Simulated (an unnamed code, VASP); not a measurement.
# One calculation of Be, two programs

```xyz
4
Lattice="2.6001 0.0000 0.0000 -1.3000 2.2517 0.0000 0.0000 0.0000 8.5344" Properties=species:S:1:pos:R:3 pbc="T T T"
Be    0.0000    0.0000    0.0000
Be    0.0000    1.5011    2.1336
Be    0.0000    0.0000    4.2672
Be    1.3000    0.7506    6.4008
```

Alike in both runs: task relaxation of cell and atoms; functional PBE; k mesh 12 × 12 × 4; occupations gaussian, width 0.1 eV; no spin polarisation.

```csv
,VASP,unnamed code
version,VASP 6.6.1,unnamed code
potentials or method,"VASP PAW PBE potentials, release 64 (Be), cutoff 600 eV","scalar-relativistic, plane waves, PAW"
valence electrons in the cell,8,8
```

|  | VASP | unnamed code | unnamed code less VASP |
| --- | --- | --- | --- |
| gap on the k mesh at the Fermi level, each at its own relaxed structure (eV) | none | none | - |
| relaxed volume (Å³/atom) | 7.94 | 7.90 | -0.039 |
| relaxed cell length with the largest relative difference (Å) | 2.259 | 2.254 | -0.0049 |

A gap of «none» marks a metal or a gap that the smearing closes.

Noted on VASP's run: the volume moved by over 15 %.

Cost of the runs:

|  | VASP | unnamed code |
| --- | --- | --- |
| wall time | not given | 7.8 s |
| run on | 1 core | 1 thread |
| processor | AMD EPYC 7R43 (Zen 3) | Arm Neoverse V2 |
| launch command | `mpirun -np 1 vasp_std > vasp.out` | `dft run input.yaml --threads 1 --pin off --max-ram 2560MiB --backend cpu --events-out ev --progress --plain --runs-dir out` |

Each run was timed once on a host shared with other jobs, which can slow it. The unnamed code's time covers its whole relaxation, of 7 steps. The unnamed code was a development build. These times show the scale of the cost.
